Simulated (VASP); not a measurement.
Input of a VASP 6.6.1 run:

INCAR

```
ALGO = Normal
EDIFF = 1E-7
EDIFFG = -0.005
ENCUT = 700
GGA = CA
GGA_COMPAT = False
IBRION = 2
ISIF = 3
ISMEAR = 0
LASPH = True
LCHARG = False
LREAL = False
LWAVE = False
NELM = 120
NELMIN = 4
NSW = 70
PREC = Accurate
SIGMA = 0.1
```

Contents of KPOINTS:

```
k-points
0
Gamma
  18 18 6
```

File POSCAR:

```
Cu3Ge
1.0
    2.7417867326      0.0000000000      0.0000000000
   -1.3708933663      2.3744569622      0.0000000000
    0.0000000000      0.0000000000      8.2756252926
Cu Ge
3 1
Direct
    0.0000000000      0.0000000000      0.5000000000
    0.6666666667      0.3333333333      0.7420282924
    0.6666666667      0.3333333333      0.2579717076
    0.0000000000      0.0000000000      0.0000000000
```

Potentials or basis: VASP PAW LDA potentials, release 64 (Cu_sv_GW, Ge_d).

Run with:

```bash
$ cat potpaw_LDA.64/Cu_sv_GW/POTCAR potpaw_LDA.64/Ge_d/POTCAR > POTCAR
$ mpirun -np 1 vasp_std > vasp.out
```

Question: Estimate the relaxed cell.

Answer: a = 2.648 Å, b = 2.648 Å, c = 7.986 Å, α = 90.00°, β = 90.00°, γ = 120.00°.

Question: What does it give for the space group after relaxing (to 0.1 Å)?

Answer: P-6m2 (No. 187).

Final structure:
```cif
data_structure
_symmetry_space_group_name_H-M 'P 1'
_symmetry_Int_Tables_number 1
_cell_length_a 2.6476
_cell_length_b 2.6476
_cell_length_c 7.9857
_cell_angle_alpha 90.000
_cell_angle_beta 90.000
_cell_angle_gamma 120.000
_cell_volume 48.48
loop_
_atom_site_label
_atom_site_type_symbol
_atom_site_fract_x
_atom_site_fract_y
_atom_site_fract_z
_atom_site_occupancy
Cu1 Cu 0.00000 0.00000 0.50000 1
Cu2 Cu 0.66667 0.33333 0.74215 1
Cu3 Cu 0.66667 0.33333 0.25785 1
Ge1 Ge 0.00000 0.00000 0.00000 1
```

The LDA cell relaxation behind this (4 atoms in its input) took 58 min of wall time on one MPI rank of Intel Xeon Platinum 8259CL (Skylake/Cascade Lake). The host was shared, so the time is rough.
